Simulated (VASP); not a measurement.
Crystal: Al.

```
CELL_PARAMETERS angstrom
1.40206 -2.53294 0.00000
1.40206 2.53294 0.00000
-0.27527 0.00000 4.61985
ATOMIC_POSITIONS crystal
Al 0.33724 0.66276 0.75000
Al 0.66276 0.33724 0.25000
```

```yaml
Program: VASP 6.6.1
Task: relaxation of cell and atoms
Functional: PBEsol
Potentials_or_basis: VASP PAW PBE potentials, release 64 (Al)
Cutoff: 600 eV
k_mesh: 22 × 22 × 12
Occupations: gaussian, width 0.1 eV
Spin: no spin polarisation
```

At the start: pressure -0.1 GPa; volume 16.41 Å³/atom.

Problem. How do energy, volume and symmetry change on relaxing?

Solution. Over 18 steps the energy falls by 6.7 meV/atom and the volume is 16.33 Å³/atom (-0.5 %); space group C2/c (No. 15, to 0.1 Å) before, P6_3/mmc (No. 194, to 0.1 Å).

Step by step:
```tsv
step	energy change (eV)	largest force (eV/Å)	pressure (GPa)	volume (Å³)
1	0.0000	0.0043	-0.14	32.81
2	-0.0074	0.0176	-0.07	32.74
3	-0.0107	0.0257	0.07	32.66
4	-0.0096	0.0355	0.52	32.49
5	-0.0115	0.0302	0.21	32.60
6	-0.0115	0.0306	0.22	32.60
7	-0.0121	0.0288	-0.14	32.73
8	-0.0122	0.0272	-0.38	32.83
9	-0.0126	0.0244	-0.24	32.76
10	-0.0128	0.0207	-0.07	32.69
11	-0.0128	0.0201	-0.05	32.68
12	-0.0130	0.0165	0.06	32.63
13	-0.0132	0.0100	0.26	32.55
14	-0.0133	0.0064	0.10	32.62
15	-0.0134	0.0041	-0.01	32.67
16	-0.0134	0.0029	-0.05	32.68
17	-0.0134	0.0011	-0.10	32.70
18	-0.0134	0.0003	0.01	32.65
```

Final structure:
```
CELL_PARAMETERS angstrom
1.41611 -2.45473 0.04054
1.41611 2.45473 0.04054
-0.14412 0.00000 4.69263
ATOMIC_POSITIONS crystal
Al 0.33337 0.66663 0.75000
Al 0.66663 0.33337 0.25000
```

Caveat: the PAW data sets were made with another functional, which shifts forces and pressure a little.

Run time: the PBEsol cell relaxation behind this (2 atoms in its input) took 73 min on one MPI rank of Intel Xeon 8259CL. Launch command: `mpirun -np 1 vasp_std > vasp.out`. The host was shared, so the time is rough.
